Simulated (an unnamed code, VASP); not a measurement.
## One calculation of RbCl, two programs

The input INCAR:

```
PREC = Accurate ; ENCUT = 500
EDIFF = 1E-6 ; ISMEAR = 0
SIGMA = 0.02 ; LREAL = F
LASPH = T ; NELM = 120
ALGO = Normal ; ISIF = 2
LWAVE = F ; LCHARG = F
GGA = PS ; NBANDS = 15
GGA_COMPAT = F
```

File KPOINTS:

```
regular mesh
0
Gamma
  6 6 6
```

POSCAR

```
RbCl
1.0
    0.0000000000      3.2476443000      3.2476443000
    3.2476443000      0.0000000000      3.2476443000
    3.2476443000      3.2476443000      0.0000000000
Rb Cl
1 1
Direct
    0.0000000000      0.0000000000      0.0000000000
    0.5000000000      0.5000000000      0.5000000000
```

Input for the unnamed code:

```yaml
crystal:
  lattice:
    - [0.0, 3.2476443, 3.2476443]
    - [3.2476443, 0.0, 3.2476443]
    - [3.2476443, 3.2476443, 0.0]
  atoms:
    - { symbol: Rb, position: [0.0, 0.0, 0.0] }
    - { symbol: Cl, position: [0.5, 0.5, 0.5] }
basis:
  ecutwfc: 420
kpoints:
  mp_grid: { grid: [6, 6, 6] }
hamiltonian:
  xc: pbesol
scf:
  occupations: { method: gaussian, width: 0.02 }
output:
  forces: true
  stress: true
  eigenvalues: true
```

Alike in both runs: task single point; functional PBEsol; k mesh 6 × 6 × 6; occupations gaussian, width 0.02 eV; no spin polarisation.

```csv
,VASP,unnamed code
version,VASP 6.6.1,unnamed code
potentials or method,"VASP PAW PBE potentials, release 64 (Rb_sv, Cl), cutoff 500 eV","scalar-relativistic, plane waves, PAW"
valence electrons in the cell,16,16
```

```csv
,VASP,unnamed code,unnamed code less VASP
gap on the k mesh at the Fermi level (eV),4.96,4.96,+0.004
least direct gap on the mesh (eV),4.96,4.96,+0.004
pressure (GPa),0.4,0.4,-0.02
```

VASP's potentials were made for PBE, not for PBEsol.

How long it took:

- unnamed code: 2.2 s of wall time on 1 thread (processor not recorded), started by `dft run input.yaml --threads 1 --pin off --max-ram 1331MiB --backend cpu --events-out ev --progress --plain --runs-dir out`.

Each run was timed once on a host shared with other jobs, which can slow it. A run may also have computed things that aren't shown. The unnamed code was a development build. These times show the scale of the cost.
